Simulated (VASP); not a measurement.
# SrO (Pm-3m) in VASP: single point with PBE

Aim: the single point of SrO with PBE.

Everything below comes from runs of VASP 6.6.1. Logs are shortened: lines on timing, memory, paths and dates and some standing lists are left out, and cuts for length are marked.

### 1 The cell of the first run

Symmetry: Pm-3m, No. 221, cubic system. The conventional cell has a = 3.581 Å, b = 3.581 Å, c = 3.581 Å, α = 90.00°, β = 90.00°, γ = 90.00°. Within 4.1 Å of Sr (site symmetry m-3m) lie 8 O at 3.10 Å and 6 Sr at 3.58 Å. O (site symmetry m-3m) has 8 Sr at 3.10 Å and 6 O at 3.58 Å within 4.1 Å.

### 2 Single point, PBE (Te replaced by O, lengths x 0.870, strained)

File INCAR:

```
PREC = Accurate
ENCUT = 600
EDIFF = 1E-6
ISMEAR = 0
SIGMA = 0.1
LREAL = F
LASPH = T
NELM = 120
ALGO = Normal
ISIF = 2
LWAVE = F
LCHARG = F
GGA = PE
NBANDS = 15
GGA_COMPAT = F
```

File KPOINTS:

```
Automatic mesh
0
Gamma
  6 6 6
```

File POSCAR:

```
SrO
1.0
    3.5811785955      0.0000000000      0.0000000000
    0.0000000000      3.5811785955      0.0000000000
    0.0000000000      0.0000000000      3.5811785955
Sr O
1 1
Direct
    0.0000000000      0.0000000000      0.0000000000
    0.5000000000      0.5000000000      0.5000000000
```

Potentials or basis: VASP PAW PBE potentials, release 64 (Sr_sv, O).

Launch:

```
$ cat potpaw_PBE.64/Sr_sv/POTCAR potpaw_PBE.64/O/POTCAR > POTCAR
$ mpirun -np 1 vasp_std > vasp.out
```

OUTCAR:

```text
PREC = Accurate
   ENCUT = 600
   EDIFF = 1E-6
   ISMEAR = 0
   LREAL = F
   LASPH = T
   NELM = 120
   ISIF = 2
   GGA = PE

 ion  position               nearest neighbor table
   1  0.000  0.000  0.000-   2 3.10   2 3.10   2 3.10   2 3.10   2 3.10   2 3.10   2 3.10   2 3.10

   2  0.500  0.500  0.500-   1 3.10   1 3.10   1 3.10   1 3.10   1 3.10   1 3.10   1 3.10   1 3.10

  LATTYP: Found a simple cubic cell.
 ALAT       =     3.5811785955

  Lattice vectors:

 A1 = (   3.5811785955,   0.0000000000,   0.0000000000)
 A2 = (   0.0000000000,   3.5811785955,   0.0000000000)
 A3 = (   0.0000000000,   0.0000000000,   3.5811785955)

Analysis of symmetry for initial positions (statically):
=====================================================================
 Subroutine PRICEL returns:
 Original cell was already a primitive cell.

 Routine SETGRP: Setting up the symmetry group for a
 simple cubic supercell.

 Subroutine GETGRP returns: Found 48 space group operations
 (whereof 48 operations were pure point group operations)
 out of a pool of 48 trial point group operations.

The static configuration has the point symmetry O_h .

Analysis of symmetry for dynamics (positions and initial velocities):
=====================================================================
 Subroutine PRICEL returns:
 Original cell was already a primitive cell.

 Routine SETGRP: Setting up the symmetry group for a
 simple cubic supercell.

 Subroutine GETGRP returns: Found 48 space group operations
 (whereof 48 operations were pure point group operations)
 out of a pool of 48 trial point group operations.

The dynamic configuration has the point symmetry O_h .

 Subroutine INISYM returns: Found 48 space group operations
 (whereof 48 operations are pure point group operations),
 and found     1 'primitive' translations

----------------------------------------------------------------------------------------

                                     Primitive cell

  volume of cell :      45.9280

  direct lattice vectors                    reciprocal lattice vectors
     3.581178595  0.000000000  0.000000000     0.279237679  0.000000000  0.000000000
     0.000000000  3.581178595  0.000000000     0.000000000  0.279237679  0.000000000
     0.000000000  0.000000000  3.581178595     0.000000000  0.000000000  0.279237679

  length of vectors
     3.581178595  3.581178595  3.581178595     0.279237679  0.279237679  0.279237679

  position of ions in fractional coordinates (direct lattice)
     0.000000000  0.000000000  0.000000000
     0.500000000  0.500000000  0.500000000

  ion indices of the primitive-cell ions
   primitive index   ion index
                 1           1
                 2           2

----------------------------------------------------------------------------------------

 KPOINTS: Automatic mesh

Automatic generation of k-mesh.
 Grid dimensions read from file:
 generate k-points for:    6    6    6

 Generating k-lattice:

  Cartesian coordinates                     Fractional coordinates (reciprocal lattice)
     0.046539613  0.000000000  0.000000000     0.166666667  0.000000000  0.000000000
     0.000000000  0.046539613  0.000000000     0.000000000  0.166666667  0.000000000
     0.000000000  0.000000000  0.046539613     0.000000000  0.000000000  0.166666667

  Length of vectors
     0.046539613  0.046539613  0.046539613

  Shift w.r.t. Gamma in fractional coordinates (k-lattice)
     0.000000000  0.000000000  0.000000000

 Subroutine IBZKPT returns following result:
 ===========================================

 Found     20 irreducible k-points:

 Following reciprocal coordinates:
            Coordinates               Weight
  0.000000  0.000000  0.000000      1.000000
  0.166667  0.000000  0.000000      6.000000
  0.333333  0.000000  0.000000      6.000000
  0.500000  0.000000  0.000000      3.000000
  0.166667  0.166667  0.000000     12.000000
  0.333333  0.166667  0.000000     24.000000
[... 12 lines left out ...]
  0.500000  0.500000  0.333333      6.000000
  0.500000  0.500000  0.500000      1.000000
   k-points           NKPTS =     20   k-points in BZ     NKDIM =     20   number of bands    NBANDS=     15
   number of dos      NEDOS =    301   number of ions     NIONS =      2
   total plane-waves  NPLWV =  27000
   dimension x,y,z NGX =    30 NGY =   30 NGZ =   30
   dimension x,y,z NGXF=    60 NGYF=   60 NGZF=   60
   ions per type =               1   1
   NGX,Y,Z   is equivalent  to a cutoff of  13.93, 13.93, 13.93 a.u.
   NGXF,Y,Z  is equivalent  to a cutoff of  27.85, 27.85, 27.85 a.u.
 SYSTEM =  unknown system
   PREC   = accura    normal or accurate (medium, high low for compatibility)
   ISTART =      0    job   : 0-new  1-cont  2-samecut
   ICHARG =      2    charge: 1-file 2-atom 10-const
   ISPIN  =      1    spin polarized calculation?
   LNONCOLLINEAR =      F non collinear calculations
   LSORBIT =      F    spin-orbit coupling
   LASPH  =      T    aspherical Exc in radial PAW
   ENCUT  =  600.0 eV  44.10 Ry    6.64 a.u.   7.15  7.15  7.15*2*pi/ulx,y,z
   NELM   =    120;   NELMIN=  2; NELMDL= -5     # of ELM steps
   EDIFF  = 0.1E-05   stopping-criterion for ELM
   LREAL  =      F    real-space projection
   EDIFFG = 0.1E-04   stopping-criterion for IOM
   NSW    =      0    number of steps for IOM
   IBRION =     -1    ionic relax: 0-MD 1-quasi-New 2-CG
   NFREE  =      0    steps in history (QN), initial steepest desc. (CG)
   ISIF   =      2    stress and relaxation
   ISYM   =      2    0-nonsym 1-usesym 2-fastsym
   POTIM  = 0.5000    time-step for ionic-motion
   TEBEG  =    0.0;   TEEND  =   0.0 temperature during run
   PSTRESS=    0.0 pullay stress
   NELECT =      16.0000    total number of electrons
   NUPDOWN=      -1.0000    fix difference up-down
   EMIN   =  10.00;   EMAX   =-10.00  energy-range for DOS
   EFERMI =   0.00;   METHOD = LEGACY
   ISMEAR =     0;   SIGMA  =   0.10  broadening in eV -4-tet -1-fermi 0-gaus
   EFERMI_NEDOS =   21; number of points for ismear=-14 and -15
   IALGO  =     38    algorithm
   IMIX   =      4    mixing-type and parameters
     AMIX     =   0.40;   BMIX     =  1.00
     AMIX_MAG =   1.60;   BMIX_MAG =  1.00
  volume/ion in A,a.u.               =      22.96       154.97
  Fermi-wavevector in a.u.,A,eV,Ry     =   1.151920  2.176812 18.053827  1.326919
  Thomas-Fermi vector in A             =   2.288574
   LORBIT       =      0    0 simple, 1 ext, 2 COOP (PROOUT), +10 PAW based schemes
   GGA     = PE    functional components
   LHFCALC =     F    Hartree Fock is set to
   AEXX    =    0.0000 exact exchange contribution
   IVDW    =     0    specifies the selected vdW correction
   LEPSILON=     F    determine dielectric tensor
   LRPA    =     F    only Hartree local field effects (RPA)
 non-spin polarized calculation
 Gauss-broadening in eV      SIGMA  =   0.10
  energy-cutoff  :      600.00
  volume of cell :       45.93
 maximum number of plane-waves:      1568
 NGX is ok and might be reduce to    30
   NGX = 15   NGY = 15   NGZ = 15

 number of electron      16.0000004 magnetization

 Free energy of the ion-electron system (eV)
  ---------------------------------------------------
  ext. energy  EPLUGINS =         0.00000000
  ---------------------------------------------------
  free energy    TOTEN  =       -10.26969306 eV

  energy without entropy =      -10.26969306  energy(sigma->0) =      -10.26969306

 E-fermi :   1.7139     XC(G=0):  -8.8367

 val. band max:        1.1668318533   @ k =   0.5000   0.5000   0.0000
 cond. band min:       2.5272689888   @ k =   0.0000   0.0000   0.0000
 fundamental gap:      1.3604371355
 Fermi energy:         1.7139363999

 k-point     1 :       0.0000    0.0000    0.0000
  band No.  band energies     occupation
      1     -33.9587      2.00000
      2     -15.6616      2.00000
      3     -15.6616      2.00000
      4     -15.6616      2.00000
      5     -13.8403      2.00000
      6       1.0046      2.00000
      7       1.0046      2.00000
      8       1.0046      2.00000
      9       2.5273      0.00000
     10       3.7494      0.00000
     11       3.7494      0.00000
     12       8.6744      0.00000
     13       8.6744      0.00000
     14       8.6744      0.00000
     15      15.5709      0.00000

 k-point     2 :       0.1667    0.0000    0.0000
  band No.  band energies     occupation
      1     -33.9482      2.00000
      2     -15.8406      2.00000
      3     -15.6493      2.00000
      4     -15.6493      2.00000
      5     -13.7405      2.00000
      6       0.2241      2.00000
      7       0.9597      2.00000
      8       0.9597      2.00000
      9       3.4750      0.00000
     10       3.8983      0.00000
     11       4.4342      0.00000
     12       8.3902      0.00000
     13       8.3902      0.00000
     14       8.7412      0.00000
     15      14.1527      0.00000

 k-point     3 :       0.3333    0.0000    0.0000
  band No.  band energies     occupation
      1     -33.9271      2.00000
      2     -16.1564      2.00000
      3     -15.6248      2.00000
      4     -15.6248      2.00000
      5     -13.5748      2.00000
      6      -0.6711      2.00000
      7       0.8638      2.00000
      8       0.8638      2.00000
      9       4.2353      0.00000
     10       5.0624      0.00000
     11       5.8741      0.00000
     12       7.9500      0.00000
     13       7.9500      0.00000
     14       8.8811      0.00000
     15      12.2223      0.00000
[... 271 lines left out ...]
 k-point    19 :       0.5000    0.5000    0.3333
  band No.  band energies     occupation
      1     -33.8469      2.00000
      2     -16.0427      2.00000
      3     -16.0427      2.00000
      4     -15.9144      2.00000
      5     -13.5710      2.00000
      6      -0.3693      2.00000
      7      -0.3693      2.00000
      8      -0.1938      2.00000
      9       6.3749      0.00000
     10       6.8708      0.00000
     11       6.8708      0.00000
     12       7.1423      0.00000
     13      10.0161      0.00000
     14      10.0161      0.00000
     15      10.1229      0.00000

 k-point    20 :       0.5000    0.5000    0.5000
  band No.  band energies     occupation
      1     -33.8371      2.00000
      2     -16.0242      2.00000
      3     -16.0242      2.00000
      4     -16.0242      2.00000
      5     -13.5427      2.00000
      6      -0.5137      2.00000
      7      -0.5137      2.00000
      8      -0.5137      2.00000
      9       6.8861      0.00000
     10       6.8861      0.00000
     11       6.8861      0.00000
     12       9.9176      0.00000
     13       9.9176      0.00000
     14       9.9176      0.00000
     15      10.1601      0.00000

------------------------ aborting loop because EDIFF is reached ----------------------------------------

  FORCE on cell =-STRESS in cart. coord.  units (eV):
  Direction    XX          YY          ZZ          XY          YZ          ZX
  --------------------------------------------------------------------------------------
  -------------------------------------------------------------------------------------
  Total       -4.1714108     -4.1714108     -4.1714108      0.0000000      0.0000000      0.0000000
  in kB     -145.5176283   -145.5176283   -145.5176283      0.0000000      0.0000000      0.0000000
  external PRESSURE =    -145.5176283 kB  Pullay stress =       0.0000000 kB

 VOLUME and BASIS-vectors are now :
 -----------------------------------------------------------------------------
  energy-cutoff  :      600.00
  volume of cell :       45.93
      direct lattice vectors                 reciprocal lattice vectors
     3.581178595  0.000000000  0.000000000     0.279237679  0.000000000  0.000000000
     0.000000000  3.581178595  0.000000000     0.000000000  0.279237679  0.000000000
     0.000000000  0.000000000  3.581178595     0.000000000  0.000000000  0.279237679

 POSITION                                       TOTAL-FORCE (eV/Angst)
 -----------------------------------------------------------------------------------
      0.00000      0.00000      0.00000         0.000000      0.000000      0.000000
      1.79059      1.79059      1.79059         0.000000      0.000000      0.000000
 -----------------------------------------------------------------------------------
    total drift:                                0.000000      0.000000      0.000000

  FREE ENERGIE OF THE ION-ELECTRON SYSTEM (eV)
  ---------------------------------------------------
  free  energy   TOTEN  =       -10.2696930632 eV

  energy  without entropy=      -10.2696930632  energy(sigma->0) =      -10.26969306
```

It took 17 s on 1 thread of Intel Xeon 6975P-C, shared host; peak memory 0.17 GiB.

Results:

* Free energy: -10.2697 eV
* Pressure: -14.6 GPa
* Band gap on the k mesh: 1.36 eV, indirect (least direct gap 1.52 eV)

Levels at points of the mesh, in eV from the valence-band top:
```tsv
k point	band 5	band 6	band 7	band 8	band 9	band 10	band 11	band 12
(0.00, 0.00, 0.00)	-15.01	-0.16	-0.16	-0.16	1.36	2.58	2.58	7.51
(0.50, 0.00, 0.00)	-14.67	-2.18	-0.35	-0.35	3.26	4.66	5.81	6.61
(0.50, 0.50, 0.00)	-14.82	-1.09	-1.09	0.00	2.97	3.36	5.79	5.79
(0.50, 0.50, 0.50)	-14.71	-1.68	-1.68	-1.68	5.72	5.72	5.72	8.75
```

Caveat: the cell differs from its parent crystal (Te replaced by O, lengths x 0.870, strained). A k mesh can miss the band edges.
